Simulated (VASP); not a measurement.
A run of VASP 6.6.1:

INCAR

```
  PREC = Accurate
  ENCUT = 520
  EDIFF = 1E-7
  ISMEAR = 1
  SIGMA = 0.15
  LREAL = Auto
  LASPH = T
  NELM = 100
  ALGO = Normal
  ISIF = 2
  LWAVE = F
  LCHARG = F
  GGA = PE
  NBANDS = 102
```

KPOINTS

```
Automatic mesh
0
Gamma
  2 2 2
```

File POSCAR:

```
Pt8Se15
1.0
    7.5301619300     -0.0000000400      0.0000000000
   -3.7650800000      6.5213120800      0.0000000000
    0.0000000000      0.0000000000     10.1632320000
Se Pt
15 8
Direct
    0.1639791728      0.3275294880      0.1119495255
    0.3365327626      0.1813141280      0.3842815947
    0.3316179165      0.1505640278      0.8704473144
    0.1637679334      0.8184306994      0.1163171322
    0.3363222694      0.6722165662      0.3886446752
    0.1686764980      0.8491692989      0.6301433442
    0.2501609726      0.4998466520      0.7503018725
    0.6817299945      0.3630462702      0.1359089313
    0.8452076195      0.1813112176      0.3842783477
    0.6713255350      0.3422190197      0.6369033001
    0.8193803045      0.1505724647      0.8704499710
    0.6550896236      0.8184274822      0.1163135900
    0.8185591729      0.6367046971      0.3646825144
    0.6809253395      0.8491766625      0.6301461976
    0.8289796941      0.6575268873      0.8636870633
   -0.0061929038     -0.0128147525     -0.0063009484
    0.0013301107      0.0022331396      0.4968605459
   -0.0057828911      0.4872902816     -0.0140554698
    0.0067956507      0.5124545428      0.5146474074
    0.4989726671     -0.0024830862      0.0037410343
    0.5064931404      0.0125575987      0.5068943620
    0.4934968720      0.4872872178     -0.0140644236
    0.5060849673      0.5124573060      0.5146559677
```

Potentials or basis: VASP PAW PBE potentials, release 64 (Se, Pt).

Command:

```bash
$ cat potpaw_PBE.64/Se/POTCAR potpaw_PBE.64/Pt/POTCAR > POTCAR
$ mpirun -np 1 vasp_std > vasp.out
```

Hardware: 1 thread of AMD EPYC 7R13 Processor (Zen 3) (shared host).

Task: Estimate the wall time of this run.

Result: Run time: 11 min on 1 thread of AMD EPYC 7R13 Processor (Zen 3), on a shared host, peak memory 0.64 GiB. Counts: scf iterations 18, k points 8.
